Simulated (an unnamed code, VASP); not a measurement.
## One calculation of Na, two programs

```
CELL_PARAMETERS angstrom
3.66457 0.00000 0.00000
-1.83229 3.17361 0.00000
0.00000 0.00000 5.98457
ATOMIC_POSITIONS crystal
Na 0.33333 0.66667 0.25000
Na 0.66667 0.33333 0.75000
```

Alike in both runs: task single point; functional RPBE; k mesh 11 × 11 × 6; occupations fermi-dirac, width 0.1 eV; no spin polarisation.

|  | VASP | unnamed code |
| --- | --- | --- |
| version | VASP 6.6.1 | unnamed code |
| potentials or method | VASP PAW PBE potentials, release 64 (Na_pv) | plane waves (420 eV) with PAW, scalar-relativistic |
| plane-wave cutoff (eV) | 520 | 420 |
| valence electrons in the cell | 14 | 18 |

```tsv
	VASP	unnamed code	unnamed code less VASP
pressure (GPa)	1.2	1.2	0.00
traceless stress, the component that is largest in VASP (GPa)	0.12	0.12	0.000
```

VASP's potentials were made for PBE, not for RPBE. The functional is the same, so the differences come from potentials, cutoffs and numerics. VASP's potentials hold 14 valence electrons a cell and the unnamed code's 18, so a difference there can come from the potentials and not from the codes.

Time and hardware:

- unnamed code: 1.2 s of wall time on 2 threads of an Arm Neoverse V2.

Each run was timed once on a shared host, so it is rough. A time includes anything else that the run computed. The unnamed code was a development build.
